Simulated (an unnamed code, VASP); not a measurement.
## Rh in VASP and in the unnamed code

```
CELL_PARAMETERS angstrom
2.80354 0.00000 0.00000
-1.40177 2.25902 0.00000
0.00000 0.00000 8.34881
ATOMIC_POSITIONS crystal
Rh 0.00000 0.00000 0.00000
Rh 0.33333 0.66667 0.25000
Rh 0.00000 0.00000 0.50000
Rh 0.66667 0.33333 0.75000
```

Change from the starting cell: strain +e along x and -e along y +0.0367, strain +e along z and -e/2 along x and y -0.0367.

Alike in both runs: task single point; functional LDA; k mesh 18 × 18 × 6; occupations gaussian, width 0.15 eV; no spin polarisation.

|  | VASP | unnamed code |
| --- | --- | --- |
| version | VASP 6.6.1 | unnamed code |
| potentials or method | VASP PAW LDA potentials, release 64 (Rh_pv), cutoff 520 eV | scalar-relativistic, plane waves, PAW |
| valence electrons in the cell | 60 | 68 |

The unnamed code gave:

```
gap on the k mesh at the Fermi level (eV)                     : none
pressure (GPa)                                                : 3.1
traceless stress, the component that is largest in VASP (GPa) : -15.34
rms of the force components (eV/Å)                            : 0.101
```

**Question.** Estimate VASP's values.

**Answer.** gap on the k mesh at the Fermi level (eV): none; pressure (GPa): 3.9; traceless stress, the component that is largest in VASP (GPa): -15.42; rms of the force components (eV/Å): 0.103.

LDA's correlation is that of Perdew and Zunger in VASP and of Perdew and Wang (1992) in the unnamed code. Atom by atom the forces differ by 0.002 eV/Å (rms over components). A gap of «none» marks a metal or a gap that the smearing closes. VASP's potentials hold 60 valence electrons a cell and the unnamed code's 68, so a difference there can come from the potentials and not from the codes.

Run times:

- unnamed code: 32 s of wall time on 2 threads of an Arm Neoverse N1, started by `dft run input.yaml --threads 2 --pin off --max-ram 4096MiB --backend cpu --events-out ev --progress --plain --runs-dir out`.

Each run was timed once on a shared host, so it is rough. A time includes anything else that the run computed. The unnamed code was a development build. These times show the scale of the cost.
